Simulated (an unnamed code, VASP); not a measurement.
**One calculation of SrO, two programs**

```xyz
2
Lattice="0.0000 2.5975 2.5975 2.5975 0.0000 2.5975 2.5975 2.5975 0.0000" Properties=species:S:1:pos:R:3 pbc="T T T"
Sr    0.0000    0.0000    0.0000
O     2.5975    2.5975    2.5975
```

Alike in both runs: functional PBE; k mesh 8 × 8 × 8; occupations gaussian, width 0.02 eV; no spin polarisation.

The unnamed code relaxed the structure, and its values are those at the end. VASP's run is a single point on that final structure, the one shown.

```csv
,VASP,unnamed code
version,VASP 6.6.1,unnamed code
potentials or method,"VASP PAW PBE potentials, release 64 (Sr_sv, O)","scalar-relativistic, plane waves, PAW"
plane-wave cutoff (eV),600,420
valence electrons in the cell,16,16
```

The unnamed code gave:

- gap on the k mesh at the Fermi level (eV): 3.33
- least direct gap on the mesh (eV): 3.42
- pressure (GPa): 0.0

Estimate VASP's values.

gap on the k mesh at the Fermi level (eV): 3.28; least direct gap on the mesh (eV): 3.39; pressure (GPa): 0.4.

Run times:

|  | unnamed code | VASP |
| --- | --- | --- |
| wall time | 1.5 s | not given |
| run on | 4 threads | 1 core |
| processor | Intel Xeon 6975P-C (Granite Rapids) | Intel Xeon 8259CL |
| launch command | `dft run input.yaml --threads 4 --pin off --max-ram 10240MiB --backend cpu --events-out ev --progress --plain --runs-dir out` | `mpirun -np 1 vasp_std > vasp.out` |

Each run was timed once on a host shared with other jobs, which can slow it. The unnamed code's time covers its whole relaxation, of 7 steps. The unnamed code was a development build. These times show the scale of the cost.
